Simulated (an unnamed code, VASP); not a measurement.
**One calculation of LiPS3, two programs**

```xyz
10
Lattice="3.1995 1.8473 5.2132 -3.1995 1.8473 5.2132 0.0000 -3.6945 5.2132" Properties=species:S:1:pos:R:3 pbc="T T T"
Li    0.0000    0.0000   11.7296
Li    0.0000    0.0000    3.9099
P     0.0000    0.0000    7.8198
P     0.0000    0.0000    0.0000
S    -0.1600   -1.8473    6.5165
S    -1.5198    1.0622    6.5165
S     0.1600    1.8473    9.1230
S    -1.6798   -0.7851    9.1230
S     1.5198   -1.0622    9.1230
S     1.6798    0.7851    6.5165
```

Alike in both runs: task relaxation of cell and atoms; functional PBE; k mesh 6 × 6 × 6; occupations gaussian, width 0.1 eV; no spin polarisation.

```csv
,VASP,unnamed code
version,VASP 6.6.1,unnamed code
potentials or method,"VASP PAW PBE potentials, release 64 (Li_sv, P, S)","scalar-relativistic, plane waves, PAW"
plane-wave cutoff (eV),600,420
valence electrons in the cell,52,52
```

The unnamed code gave:

- gap on the k mesh at the Fermi level, each at its own relaxed structure (eV): none
- relaxed volume (Å³/atom): 16.76
- relaxed length of the cell vector where the two differ most in proportion (Å): 6.077

**Question.** Which values does VASP return?

**Answer.** gap on the k mesh at the Fermi level, each at its own relaxed structure (eV): none; relaxed volume (Å³/atom): 16.71; relaxed length of the cell vector where the two differ most in proportion (Å): 6.072.

A gap of «none» marks a metal or a gap that the smearing closes.

Noted on VASP's run: the cutoff is under 1.25 times that of the potentials, so the pressure is a little rough.

Cost of the runs:

|  | VASP | unnamed code |
| --- | --- | --- |
| wall time | not given | 110 s |
| run on | 1 core | 1 thread |
| processor | AMD EPYC 9R45 (Zen 5) | Arm Neoverse V1 |
| launch command | `mpirun -np 1 vasp_std > vasp.out` | `dft run input.yaml --threads 1 --pin off --max-ram 2560MiB --backend cpu --events-out ev --progress --plain --runs-dir out` |

Each time is that of a single run on a shared host, so it is rough. The unnamed code's time covers its whole relaxation, of 8 steps. The unnamed code was a development build.
